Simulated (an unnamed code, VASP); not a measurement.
One calculation of Cr, two programs

File INCAR:

```
PREC = Accurate
ENCUT = 600
EDIFF = 1E-7
ISMEAR = 0
SIGMA = 0.1
LREAL = F
LASPH = T
NELM = 60
ALGO = Normal
ISIF = 3
LWAVE = F
LCHARG = F
GGA = PS
IBRION = 2
NSW = 90
EDIFFG = -0.04
```

Contents of KPOINTS:

```
regular mesh
0
Gamma
  6 6 4
```

File POSCAR:

```
Cr
1.0
    1.4827270336     -4.7035147593      0.0000000000
    1.4827270336      4.7035147593      0.0000000000
    0.0000000000      0.0000000000      3.9240751706
Cr
4
Direct
    0.0980000000      0.9020000000      0.9100000000
    0.5980000000      0.4020000000      0.5900000000
    0.9020000000      0.0980000000      0.0900000000
    0.4020000000      0.5980000000      0.4100000000
```

Input for the unnamed code:

```yaml
crystal:
  lattice:
    - [1.4827270336, -4.7035147593, 0.0]
    - [1.4827270336, 4.7035147593, 0.0]
    - [0.0, 0.0, 3.9240751706]
  atoms:
    - { symbol: Cr, position: [0.098, 0.902, 0.91] }
    - { symbol: Cr, position: [0.598, 0.402, 0.59] }
    - { symbol: Cr, position: [0.902, 0.098, 0.09] }
    - { symbol: Cr, position: [0.402, 0.598, 0.41] }
basis:
  ecutwfc: 420
kpoints:
  mp_grid: { grid: [6, 6, 4] }
hamiltonian:
  xc: pbesol
scf:
  occupations: { method: gaussian, width: 0.1 }
  lower_state_search: "off"
output:
  forces: true
  stress: true
  eigenvalues: true
relax:
  adjacent_minimum: "off"
  f_tol: 0.04
  max_steps: 70
  cell: { stress_tol: 0.4 }
```

Alike in both runs: task relaxation of cell and atoms; functional PBEsol; k mesh 6 × 6 × 4; occupations gaussian, width 0.1 eV; no spin polarisation.

|  | VASP | unnamed code |
| --- | --- | --- |
| version | VASP 6.6.1 | unnamed code |
| potentials or method | VASP PAW PBE potentials, release 64 (Cr_pv), cutoff 600 eV | scalar-relativistic, plane waves, PAW |
| valence electrons in the cell | 48 | 56 |

|  | VASP | unnamed code | unnamed code less VASP |
| --- | --- | --- | --- |
| gap on the k mesh at the Fermi level, each at its own relaxed structure (eV) | none | none | - |
| relaxed volume (Å³/atom) | 11.58 | 11.60 | +0.026 |
| relaxed cell length with the largest relative difference (Å) | 4.554 | 4.560 | +0.0059 |

VASP's potentials were made for PBE, not for PBEsol. A gap of «none» marks a metal or a gap that the smearing closes. VASP's potentials hold 48 valence electrons a cell and the unnamed code's 56, so a difference there can come from the potentials and not from the codes.

The k mesh is coarse, so the values compare programs but aren't converged. Noted on VASP's run: the volume moved by over 15 %.
